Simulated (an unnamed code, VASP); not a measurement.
**Na2Hf: VASP beside the unnamed code**

```
Na Hf
1.0
     0.00000    4.23052    4.23052
     4.23052    0.00000    4.23052
     4.23052    4.23052    0.00000
Na Hf
4 2
Direct
  0.62500 0.62500 0.62500
  0.12500 0.62500 0.62500
  0.62500 0.62500 0.12500
  0.62500 0.12500 0.62500
  0.00000 0.00000 0.00000
  0.25000 0.25000 0.25000
```

Alike in both runs: functional PBE; k mesh 4 × 4 × 4; occupations gaussian, width 0.1 eV; no spin polarisation.

The unnamed code relaxed the structure, and its values are those at the end. VASP's run is a single point on that final structure, the one shown.

|  | VASP | unnamed code |
| --- | --- | --- |
| version | VASP 6.6.1 | unnamed code |
| potentials or method | VASP PAW PBE potentials, release 64 (Na_pv, Hf_pv) | scalar-relativistic, plane waves, PAW |
| plane-wave cutoff (eV) | 520 | 420 |
| valence electrons in the cell | 48 | 88 |

```csv
,VASP,unnamed code,unnamed code less VASP
gap on the k mesh at the Fermi level (eV),none,none,-
pressure (GPa),0.1,0.1,+0.04
```

A gap of «none» marks a metal or a gap that the smearing closes. With one functional, cell and mesh, what is left measures potentials, basis and numerics. VASP's potentials hold 48 valence electrons a cell and the unnamed code's 88, so a difference there can come from the potentials and not from the codes.

Spin-orbit coupling is off throughout.

Run times:

- unnamed code: 18 s of wall time on 1 thread of an Intel Xeon Platinum 8488C (Sapphire Rapids), started by `dft run input.yaml --threads 1 --pin off --max-ram 2560MiB --backend cpu --events-out ev --progress --plain --runs-dir out`.

Each time is that of a single run on a shared host, so it is rough. The unnamed code's time covers its whole relaxation, of 5 steps. The unnamed code was a development build.
